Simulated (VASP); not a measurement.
# SnO2 in VASP: further runs, part 2 of 2

VASP 6.6.1. Earlier steps stand in the parts before.

## (3) Single point, PBE

This run uses another cell than the first one.

Input file INCAR:

```
SYSTEM = SnO2
PREC = Accurate
ENCUT = 520
EDIFF = 1E-6
ISMEAR = 0
SIGMA = 0.05
LREAL = Auto
LASPH = .TRUE.
NELM = 80
ALGO = Normal
ISIF = 2
LWAVE = .FALSE.
LCHARG = .FALSE.
GGA = PE
NBANDS = 151
LUSENCCL = .FALSE.
```

Input file KPOINTS:

```
regular mesh
0
G
  1 1 10
  0 0 0
```

Input file POSCAR:

```
SnO2
1.0
   20.5000000000      0.0000000000      0.0000000000
    0.0000000000     20.8000000000      0.0000000000
    0.0000000000      0.0000000000      3.2380690891
Sn O
10 20
Direct
    0.2645161145      0.2679125167      0.0000000000
    0.2645161145      0.5000000000      0.0000000000
    0.5000000000      0.2679125167      0.0000000000
    0.5000000000      0.5000000000      0.0000000000
    0.5000000000      0.7320874833      0.0000000000
    0.7354838855      0.5000000000      0.0000000000
    0.3822580572      0.3839562583      0.5000000000
    0.3822580572      0.6160437417      0.5000000000
    0.6177419428      0.3839562583      0.5000000000
    0.6177419428      0.6160437417      0.5000000000
    0.3367023487      0.3390576033      0.0000000000
    0.3367023487      0.5711450866      0.0000000000
    0.5721862342      0.3390576033      0.0000000000
    0.5721862342      0.5711450866      0.0000000000
    0.3100718230      0.2230138616      0.5000000000
    0.3100718230      0.4551013449      0.5000000000
    0.5455557086      0.2230138616      0.5000000000
    0.5455557086      0.4551013449      0.5000000000
    0.5455557086      0.6871888283      0.5000000000
    0.7810395941      0.4551013449      0.5000000000
    0.4278137658      0.4288549134      0.0000000000
    0.4278137658      0.6609423967      0.0000000000
    0.6632976513      0.4288549134      0.0000000000
    0.6632976513      0.6609423967      0.0000000000
    0.2189604059      0.3128111717      0.5000000000
    0.2189604059      0.5448986551      0.5000000000
    0.4544442914      0.3128111717      0.5000000000
    0.4544442914      0.5448986551      0.5000000000
    0.4544442914      0.7769861384      0.5000000000
    0.6899281770      0.5448986551      0.5000000000
```

Potentials or basis: VASP PAW PBE potentials, release 64 (Sn_d, O).

The run is started by

```bash
> cat potpaw_PBE.64/Sn_d/POTCAR potpaw_PBE.64/O/POTCAR > POTCAR
> mpirun -np 1 vasp_std > vasp.out
```

OUTCAR:

```text
SYSTEM = SnO2
   PREC = Accurate
   ENCUT = 520
   EDIFF = 1E-6
   ISMEAR = 0
   LREAL = Auto
   LASPH = .TRUE.
   NELM = 80
   ISIF = 2
   GGA = PE

 ion  position               nearest neighbor table
   1  0.265  0.268  0.000-  25 2.09  25 2.09  15 2.09  15 2.09  11 2.09
   2  0.265  0.500  0.000-  16 2.09  16 2.09  26 2.09  26 2.09  12 2.09
   3  0.500  0.268  0.000-  27 2.09  27 2.09  17 2.09  17 2.09  13 2.09
   4  0.500  0.500  0.000-  18 2.09  28 2.09  18 2.09  28 2.09  21 2.09  14 2.09
   5  0.500  0.732  0.000-  19 2.09  19 2.09  29 2.09  29 2.09  22 2.09
   6  0.735  0.500  0.000-  30 2.09  30 2.09  20 2.09  20 2.09  23 2.09
   7  0.382  0.384  0.500-  11 2.09  11 2.09  21 2.09  21 2.09  16 2.09  27 2.09
   8  0.382  0.616  0.500-  22 2.09  22 2.09  12 2.09  12 2.09  28 2.09
   9  0.618  0.384  0.500-  13 2.09  13 2.09  23 2.09  23 2.09  18 2.09
  10  0.618  0.616  0.500-  24 2.09  24 2.09  14 2.09  14 2.09  30 2.09  19 2.09
  11  0.337  0.339  0.000-   7 2.09   7 2.09   1 2.09
  12  0.337  0.571  0.000-   8 2.09   8 2.09   2 2.09
  13  0.572  0.339  0.000-   9 2.09   9 2.09   3 2.09
  14  0.572  0.571  0.000-  10 2.09  10 2.09   4 2.09
  15  0.310  0.223  0.500-   1 2.09   1 2.09
  16  0.310  0.455  0.500-   2 2.09   2 2.09   7 2.09
  17  0.546  0.223  0.500-   3 2.09   3 2.09
  18  0.546  0.455  0.500-   4 2.09   4 2.09   9 2.09
  19  0.546  0.687  0.500-   5 2.09   5 2.09  10 2.09
  20  0.781  0.455  0.500-   6 2.09   6 2.09
  21  0.428  0.429  0.000-   7 2.09   7 2.09   4 2.09
  22  0.428  0.661  0.000-   8 2.09   8 2.09   5 2.09
  23  0.663  0.429  0.000-   9 2.09   9 2.09   6 2.09
  24  0.663  0.661  0.000-  10 2.09  10 2.09
  25  0.219  0.313  0.500-   1 2.09   1 2.09
  26  0.219  0.545  0.500-   2 2.09   2 2.09
  27  0.454  0.313  0.500-   3 2.09   3 2.09   7 2.09
  28  0.454  0.545  0.500-   4 2.09   4 2.09   8 2.09
  29  0.454  0.777  0.500-   5 2.09   5 2.09
  30  0.690  0.545  0.500-   6 2.09   6 2.09  10 2.09

  LATTYP: Found a simple orthorhombic cell.
 ALAT       =     3.2380690891
 B/A-ratio  =     6.3309334779
 C/A-ratio  =     6.4235812849

  Lattice vectors:

 A1 = (   0.0000000000,   0.0000000000,   3.2380690891)
 A2 = (  20.5000000000,   0.0000000000,   0.0000000000)
[... 193 lines left out ...]
   IVDW    =     0    specifies the selected vdW correction
   LEPSILON=     F    determine dielectric tensor
   LRPA    =     F    only Hartree local field effects (RPA)
 non-spin polarized calculation
 Gauss-broadening in eV      SIGMA  =   0.05
  energy-cutoff  :      520.00
  volume of cell :     1380.71
 maximum number of plane-waves:     37312
 NGX is ok and might be reduce to   160

 number of electron     259.9999971 magnetization

 Free energy of the ion-electron system (eV)
  ---------------------------------------------------
  ext. energy  EPLUGINS =         0.00000000
  ---------------------------------------------------
  free energy    TOTEN  =      -175.88119019 eV

  energy without entropy =     -175.87051410  energy(sigma->0) =     -175.87585215

 E-fermi :  -2.8270     XC(G=0):  -3.7450

 val. band max:       -2.8511839430   @ k =   0.0000   0.0000   0.4000
 cond. band min:      -2.7991562389   @ k =   0.0000   0.0000   0.5000
 fundamental gap:      0.0520277041
 Fermi energy:        -2.8269530256

 k-point     1 :       0.0000    0.0000    0.0000
  band No.  band energies     occupation
      1     -25.6127      2.00000
      2     -25.6006      2.00000
      3     -24.9998      2.00000
      4     -24.9866      2.00000
      5     -24.9863      2.00000
      6     -24.9863      2.00000
[... 859 lines left out ...]
    141       2.1758      0.00000
    142       2.3078      0.00000
 [bands above 142 left out]

------------------------ aborting loop because EDIFF is reached ----------------------------------------

  FORCE on cell =-STRESS in cart. coord.  units (eV):
  Direction    XX          YY          ZZ          XY          YZ          ZX
  --------------------------------------------------------------------------------------
  -------------------------------------------------------------------------------------
  Total        2.6955696      2.7616609    -20.7221746      1.9821564      0.0000000      0.0000000
  in kB        3.1279358      3.2046281    -24.0459868      2.3000919      0.0000000      0.0000000
  external PRESSURE =      -5.9044743 kB  Pullay stress =       0.0000000 kB

 VOLUME and BASIS-vectors are now :
 -----------------------------------------------------------------------------
  energy-cutoff  :      520.00
  volume of cell :     1380.71
      direct lattice vectors                 reciprocal lattice vectors
    20.500000000  0.000000000  0.000000000     0.048780488  0.000000000  0.000000000
     0.000000000 20.800000000  0.000000000     0.000000000  0.048076923  0.000000000
     0.000000000  0.000000000  3.238069089     0.000000000  0.000000000  0.308826023

 POSITION                                       TOTAL-FORCE (eV/Angst)
 -----------------------------------------------------------------------------------
      5.42258      5.57258      0.00000         0.507163      0.508061      0.000000
      5.42258     10.40000      0.00000        -1.109402      1.579182      0.000000
     10.25000      5.57258      0.00000         1.589857     -1.108993      0.000000
     10.25000     10.40000      0.00000         0.424280      0.424306      0.000000
     10.25000     15.22742      0.00000        -1.283254      0.854501      0.000000
     15.07742     10.40000      0.00000         0.855912     -1.272796      0.000000
[... 22 lines left out ...]
      9.31611     16.16131      1.61903         1.096040     -0.220180      0.000000
     14.14353     11.33389      1.61903         0.404139     -0.067372      0.000000
 -----------------------------------------------------------------------------------
    total drift:                               -0.001089     -0.000456     -0.000000

  FREE ENERGIE OF THE ION-ELECTRON SYSTEM (eV)
  ---------------------------------------------------
  free  energy   TOTEN  =      -175.8811901947 eV

  energy  without entropy=     -175.8705140977  energy(sigma->0) =     -175.87585215
```

OSZICAR:

```text
N       E                     dE             d eps       ncg     rms          rms(c)
DAV:   1     0.323433622047E+04    0.32343E+04   -0.11801E+05  2020   0.170E+03
DAV:   2     0.423611970564E+03   -0.28107E+04   -0.27296E+04  2148   0.448E+02
DAV:   3    -0.164943108179E+03   -0.58856E+03   -0.58037E+03  2054   0.234E+02
[... 24 lines left out ...]
DAV:  28    -0.175881182293E+03   -0.51394E-05   -0.22088E-07  1225   0.143E-03    0.210E-04
DAV:  29    -0.175881186243E+03   -0.39498E-05   -0.25456E-07  1226   0.957E-04    0.267E-04
DAV:  30    -0.175881188314E+03   -0.20712E-05   -0.94445E-08  1224   0.806E-04    0.224E-04
DAV:  31    -0.175881189561E+03   -0.12468E-05   -0.61357E-08  1153   0.552E-04    0.630E-05
DAV:  32    -0.175881190195E+03   -0.63384E-06   -0.37807E-08  1121   0.474E-04
   1 F= -.17588119E+03 E0= -.17587585E+03  d E =-.106761E-01
```

stdout:

```text
Offloading initialized ...    1 GPUs detected
 POSCAR found type information on POSCAR SnO
 POSCAR found :  2 types and      30 ions
 scaLAPACK will be used selectively (only on CPU)
 LDA part: xc-table for (Slater+PW92), standard interpolation
 POSCAR, INCAR and KPOINTS ok, starting setup
 FFT: planning ... GRIDC
 FFT: planning ... GRID_SOFT
 FFT: planning ... GRID
 WAVECAR not read
 entering main loop
```

It took 5.2 min on 1 × NVIDIA H100 80GB with 1 thread of AMD EPYC 7R13 (Zen 3), shared host; peak memory 2.3 GiB.

Results:

```yaml
Free_energy: -175.8812 eV
Largest_force: 2.581 eV/Å
Band_gap_on_the_k_mesh: zero (bands 130 and 131 overlap by 0.24 eV)
```

Forces on the atoms (eV/Å):
```
Sn   0.507  0.508  0.000
Sn  -1.109  1.579  0.000
Sn   1.590 -1.109  0.000
Sn   0.424  0.424  0.000
Sn  -1.283  0.855  0.000
Sn   0.856 -1.273  0.000
Sn  -0.729 -0.723  0.000
Sn   1.480 -1.233  0.000
Sn  -1.244  1.469  0.000
Sn   1.828  1.822  0.000
O    0.698  0.694  0.000
O    0.061  1.000  0.000
O    1.003  0.057  0.000
O   -1.071 -1.073  0.000
O   -0.631 -0.225  0.000
O    0.013 -0.401  0.000
O   -1.213  0.346  0.000
O    0.329 -0.562  0.000
O   -0.068  0.404  0.000
O   -0.219  1.097  0.000
O    0.253  0.255  0.000
O   -1.215 -0.215  0.000
O   -0.219 -1.212  0.000
O   -0.695 -0.691  0.000
O   -0.225 -0.633  0.000
O    0.344 -1.214  0.000
O   -0.400  0.013  0.000
O   -0.565  0.326  0.000
O    1.096 -0.220  0.000
O    0.404 -0.067  0.000
```

Levels at points of the mesh, in eV from the Fermi level:
| k point | band 127 | band 128 | band 129 | band 130 | band 131 | band 132 | band 133 | band 134 |
| --- | --- | --- | --- | --- | --- | --- | --- | --- |
| (0.00, 0.00, 0.00) | -0.54 | -0.52 | -0.35 | -0.27 | -0.21 | 0.07 | 0.85 | 1.13 |
| (0.00, 0.00, 0.50) | -0.41 | -0.41 | -0.10 | 0.03 | 1.34 | 1.35 | 2.35 | 2.43 |

Caveat: spin-orbit coupling is left out, which moves the levels of the heavy elements.

The gap in the log of VASP goes by the Fermi energy; the results here count the filled bands.